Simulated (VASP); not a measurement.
Al16N16O (a cell with a defect), 33 atoms in the cell. The cell holds a defect, 33 atoms: a = 6.260 Å, b = 6.260 Å, c = 10.036 Å, α = 90.00°, β = 90.00°, γ = 120.00°. 

```yaml
Program: VASP 6.6.1
Task: single point
Functional: PBE
Potentials_or_basis: VASP PAW PBE potentials, release 64 (Al, N, O)
Cutoff: 520 eV
k_mesh: 1 × 1 × 1
Occupations: fermi-dirac, width 0.01 eV
Spin: no spin polarisation
Dipole_correction: no
Further_INCAR_settings: LREAL = Auto; ALGO = Normal; EDIFF = 1e-06; NBANDS = 89
```

Potentials or basis: VASP PAW PBE potentials, release 64 (Al, N, O).

The run is started by

```bash
$ cat potpaw_PBE.64/Al/POTCAR potpaw_PBE.64/N/POTCAR potpaw_PBE.64/O/POTCAR > POTCAR
$ mpirun -np 1 vasp_gam > vasp.out
```

Hardware: 1 thread of Intel Xeon 8481C, on a shared host.

Question: Estimate the wall time of this run.

Answer: Wall time 2.8 min on 1 thread of Intel Xeon 8481C, on a shared host, peak memory 0.4 GiB. Counts: scf iterations 17, k points 1.
